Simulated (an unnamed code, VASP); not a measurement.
## One calculation of NaAl3O, two programs

Contents of INCAR:

```
ALGO = Normal
EDIFF = 1E-7
EDIFFG = -0.04
ENCUT = 1130
GGA = PE
GGA_COMPAT = F
IBRION = 2
ISIF = 3
ISMEAR = 0
LASPH = T
LCHARG = F
LREAL = F
LWAVE = F
NELM = 120
NELMIN = 4
NSW = 90
PREC = Accurate
SIGMA = 0.1
```

File KPOINTS:

```
k-points
0
Gamma
  4 4 4
```

Contents of POSCAR:

```
NaAl3O
1.0
    4.4049178900      0.0000000000      0.0000000000
    0.0000000000      4.4049178900      0.0000000000
    0.0000000000      0.0000000000      4.4049178900
Na Al O
1 3 1
Direct
    0.0000000000      0.0000000000      0.0000000000
    0.5000000000      0.0000000000      0.0000000000
    0.0000000000      0.5000000000      0.0000000000
    0.0000000000      0.0000000000      0.5000000000
    0.5000000000      0.5000000000      0.5000000000
```

Input for the unnamed code:

```yaml
crystal:
  lattice:
    - [4.40491789, 0.0, 0.0]
    - [0.0, 4.40491789, 0.0]
    - [0.0, 0.0, 4.40491789]
  atoms:
    - { symbol: Na, position: [0.0, 0.0, 0.0] }
    - { symbol: Al, position: [0.5, 0.0, 0.0] }
    - { symbol: Al, position: [0.0, 0.5, 0.0] }
    - { symbol: Al, position: [0.0, 0.0, 0.5] }
    - { symbol: O, position: [0.5, 0.5, 0.5] }
basis:
  ecutwfc: 420
kpoints:
  mp_grid: { grid: [4, 4, 4] }
hamiltonian:
  xc: pbe
scf:
  occupations: { method: gaussian, width: 0.1 }
  lower_state_search: "off"
output:
  forces: true
  stress: true
  eigenvalues: true
relax:
  adjacent_minimum: "off"
  f_tol: 0.04
  max_steps: 70
  cell: { stress_tol: 0.4 }
```

Alike in both runs: task relaxation of cell and atoms; functional PBE; k mesh 4 × 4 × 4; occupations gaussian, width 0.1 eV; no spin polarisation.

```csv
,VASP,unnamed code
version,VASP 6.6.1,unnamed code
potentials or method,"VASP PAW PBE potentials, release 64 (Na_sv, Al, O), cutoff 1130 eV","scalar-relativistic, plane waves, PAW"
valence electrons in the cell,24,24
```

```csv
,VASP,unnamed code,unnamed code less VASP
"gap on the k mesh at the Fermi level, each at its own relaxed structure (eV)",none,none,-
relaxed volume (Å³/atom),27.57,27.27,-0.297
relaxed length of the cell vector where the two differ most in proportion (Å),5.165,5.147,-0.0186
```

A gap of «none» marks a metal or a gap that the smearing closes.

Noted on VASP's run: the volume moved by over 15 %.

Run times:

- unnamed code: 12 s of wall time on 1 thread of an Arm Neoverse V2, started by `dft run input.yaml --threads 1 --pin off --max-ram 2560MiB --backend cpu --events-out ev --progress --plain --runs-dir out`.

Each run was timed once on a shared host, so it is rough. The unnamed code's time covers its whole relaxation, of 8 steps. The unnamed code was a development build. These times show the scale of the cost.
